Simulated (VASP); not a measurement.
Write the native input for VASP 6.6.1 that does the following.

- Task: single point
- Functional: PBE
- Potentials or basis: VASP PAW PBE potentials, release 64 (Ca_sv, Be, F)
- Cutoff: 520 eV
- k mesh: 8 × 8 × 8
- Occupations: gaussian, width 0.1 eV
- Spin: no spin polarisation
- Dipole correction: no
- Further INCAR settings: ALGO = Normal; EDIFF = 1e-06; NBANDS = 36

The structure of CaBeF2 lies in POSCAR:

```
CaBeF2
1.0
    0.0000000000      4.0264001244      4.0264001244
    4.0264001244      0.0000000000      4.0264001244
    4.0264001244      4.0264001244      0.0000000000
Ca Be F
2 2 4
Direct
    0.5000000000      0.5000000000      0.5000000000
    0.7500000000      0.7500000000      0.7500000000
    0.0000000000      0.0000000000      0.0000000000
    0.2500000000      0.2500000000      0.2500000000
    0.6250000000      0.1250000000      0.1250000000
    0.1250000000      0.6250000000      0.1250000000
    0.1250000000      0.1250000000      0.6250000000
    0.1250000000      0.1250000000      0.1250000000
```

The cell was generated, and may not be a known phase.

These files were run (other wordings do the same):

INCAR

```
PREC     = Accurate       # precision mode
ENCUT    = 520            # plane-wave cutoff, eV
EDIFF    = 1E-6           # SCF threshold, eV
ISMEAR   = 0              # smearing method
SIGMA    = 0.1            # smearing width, eV
LREAL    = False          # projectors in reciprocal space
LASPH    = True           # aspherical terms in the spheres
NELM     = 100            # most SCF steps
ALGO     = Normal         # electronic algorithm
ISIF     = 2              # what is computed and relaxed
LWAVE    = False          # write WAVECAR
LCHARG   = True           # write CHGCAR
GGA      = PE             # functional
LELF     = True           # ELF
LVHAR    = True         
NBANDS   = 36             # bands
```

KPOINTS

```
regular mesh
0
Gamma
  8 8 8
```

Potentials or basis: VASP PAW PBE potentials, release 64 (Ca_sv, Be, F).

Launch:

```console
$ cat potpaw_PBE.64/Ca_sv/POTCAR potpaw_PBE.64/Be/POTCAR potpaw_PBE.64/F/POTCAR > POTCAR
$ mpirun -np 1 vasp_std > vasp.out
```

Results of the run:

* Pressure: -0.1 GPa
* Band gap on the k mesh: zero (bands 26 and 27 overlap by 0.48 eV)

It took 68 s on 1 thread of Intel(R) Xeon(R) 6975P-C (Granite Rapids) (shared host), peak memory 0.32 GiB.
